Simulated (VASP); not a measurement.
Input of a VASP 6.6.1 run:

INCAR

```
PREC = Accurate ; ENCUT = 520
EDIFF = 1E-8 ; ISMEAR = -1
SIGMA = 0.01 ; LREAL = Auto
LASPH = True ; NELM = 80
ALGO = Normal ; ISIF = 2
LWAVE = False ; LCHARG = False
GGA = PE ; LEFG = True
NELECT = 464.0 ; NBANDS = 266
LUSENCCL = False
```

The input KPOINTS:

```
Automatic mesh
0
Gamma
  3 3 2
```

POSCAR

```
TaW17S36
1.0
    9.5400000000      0.0000000000      0.0000000000
   -4.7700000000      8.2618823520      0.0000000000
    0.0000000000      0.0000000000     12.5000000000
Ta W S
1 17 36
Direct
    0.1111111111      0.2222222222      0.2500000000
    0.1111111111      0.5555555556      0.2500000000
    0.1111111111      0.8888888889      0.2500000000
    0.4444444444      0.2222222222      0.2500000000
    0.4444444444      0.5555555556      0.2500000000
    0.4444444444      0.8888888889      0.2500000000
    0.7777777778      0.2222222222      0.2500000000
    0.7777777778      0.5555555556      0.2500000000
    0.7777777778      0.8888888889      0.2500000000
    0.2222222222      0.1111111111      0.7500000000
    0.2222222222      0.4444444444      0.7500000000
    0.2222222222      0.7777777778      0.7500000000
    0.5555555556      0.1111111111      0.7500000000
    0.5555555556      0.4444444444      0.7500000000
    0.5555555556      0.7777777778      0.7500000000
    0.8888888889      0.1111111111      0.7500000000
    0.8888888889      0.4444444444      0.7500000000
    0.8888888889      0.7777777778      0.7500000000
    0.1111111111      0.2222222222      0.6250000000
    0.1111111111      0.5555555556      0.6250000000
    0.1111111111      0.8888888889      0.6250000000
    0.4444444444      0.2222222222      0.6250000000
    0.4444444444      0.5555555556      0.6250000000
    0.4444444444      0.8888888889      0.6250000000
    0.7777777778      0.2222222222      0.6250000000
    0.7777777778      0.5555555556      0.6250000000
    0.7777777778      0.8888888889      0.6250000000
    0.2222222222      0.1111111111      0.1250000000
    0.2222222222      0.4444444444      0.1250000000
    0.2222222222      0.7777777778      0.1250000000
    0.5555555556      0.1111111111      0.1250000000
    0.5555555556      0.4444444444      0.1250000000
    0.5555555556      0.7777777778      0.1250000000
    0.8888888889      0.1111111111      0.1250000000
    0.8888888889      0.4444444444      0.1250000000
    0.8888888889      0.7777777778      0.1250000000
    0.1111111111      0.2222222222      0.8750000000
    0.1111111111      0.5555555556      0.8750000000
    0.1111111111      0.8888888889      0.8750000000
    0.4444444444      0.2222222222      0.8750000000
    0.4444444444      0.5555555556      0.8750000000
    0.4444444444      0.8888888889      0.8750000000
    0.7777777778      0.2222222222      0.8750000000
    0.7777777778      0.5555555556      0.8750000000
    0.7777777778      0.8888888889      0.8750000000
    0.2222222222      0.1111111111      0.3750000000
    0.2222222222      0.4444444444      0.3750000000
    0.2222222222      0.7777777778      0.3750000000
    0.5555555556      0.1111111111      0.3750000000
    0.5555555556      0.4444444444      0.3750000000
    0.5555555556      0.7777777778      0.3750000000
    0.8888888889      0.1111111111      0.3750000000
    0.8888888889      0.4444444444      0.3750000000
    0.8888888889      0.7777777778      0.3750000000
```

Potentials or basis: VASP PAW PBE potentials, release 64 (Ta_pv, W_sv, S).

Launch:

```console
$ cat potpaw_PBE.64/Ta_pv/POTCAR potpaw_PBE.64/W_sv/POTCAR potpaw_PBE.64/S/POTCAR > POTCAR
$ mpirun -np 1 vasp_std > vasp.out
```

**Question.** What does it give for the largest force?

**Answer.** 0.565 eV/Å.

Electric field gradients, principal values (V/Å²):
```csv
atom,least,middle,greatest (by size)
1 Ta,83.938,83.939,-167.877
2 W,50.559,91.210,-141.768
3 W,50.558,91.210,-141.768
4 W,50.558,91.210,-141.768
5 W,50.559,91.210,-141.768
6 W,73.648,73.648,-147.296
7 W,50.559,91.210,-141.768
8 W,73.932,73.933,-147.865
9 W,50.559,91.210,-141.768
10 W,76.182,76.260,-152.442
11 W,76.182,76.260,-152.442
12 W,75.384,75.924,-151.307
13 W,75.384,75.924,-151.307
14 W,75.511,75.603,-151.113
15 W,75.384,75.924,-151.307
16 W,76.182,76.260,-152.442
17 W,75.510,75.603,-151.113
18 W,75.511,75.603,-151.113
19 S,22.022,22.023,-44.045
20 S,21.369,21.550,-42.919
21 S,21.370,21.549,-42.919
22 S,21.370,21.549,-42.919
23 S,21.370,21.549,-42.919
24 S,21.262,21.263,-42.524
25 S,21.369,21.550,-42.919
26 S,21.441,21.442,-42.883
27 S,21.370,21.549,-42.919
28 S,9.585,40.840,-50.425
29 S,9.586,40.839,-50.425
30 S,20.062,21.977,-42.039
31 S,20.062,21.977,-42.039
32 S,19.595,22.117,-41.712
33 S,20.062,21.976,-42.039
34 S,9.586,40.839,-50.425
35 S,19.596,22.116,-41.712
36 S,19.595,22.117,-41.712
37 S,22.022,22.023,-44.045
38 S,21.369,21.550,-42.919
39 S,21.370,21.549,-42.919
40 S,21.370,21.549,-42.919
41 S,21.370,21.549,-42.919
42 S,21.262,21.263,-42.524
43 S,21.369,21.550,-42.919
44 S,21.441,21.442,-42.883
45 S,21.370,21.549,-42.919
46 S,9.585,40.840,-50.425
47 S,9.586,40.839,-50.425
48 S,20.062,21.977,-42.039
49 S,20.062,21.977,-42.039
50 S,19.595,22.117,-41.712
51 S,20.062,21.976,-42.039
52 S,9.586,40.839,-50.425
53 S,19.596,22.116,-41.712
54 S,19.595,22.117,-41.712
```

Caveat: the cell carries a net charge on a neutralising background, which shifts energy and pressure; without QUAD_EFG the Cq values of the log hold for a quadrupole moment of 1 mb, not for the nuclei.

The VASP run behind this (54 atoms in its input) took 2.2 min on one NVIDIA H100 GPU, with one MPI rank of Intel Xeon 8481C. The host was shared with other jobs.
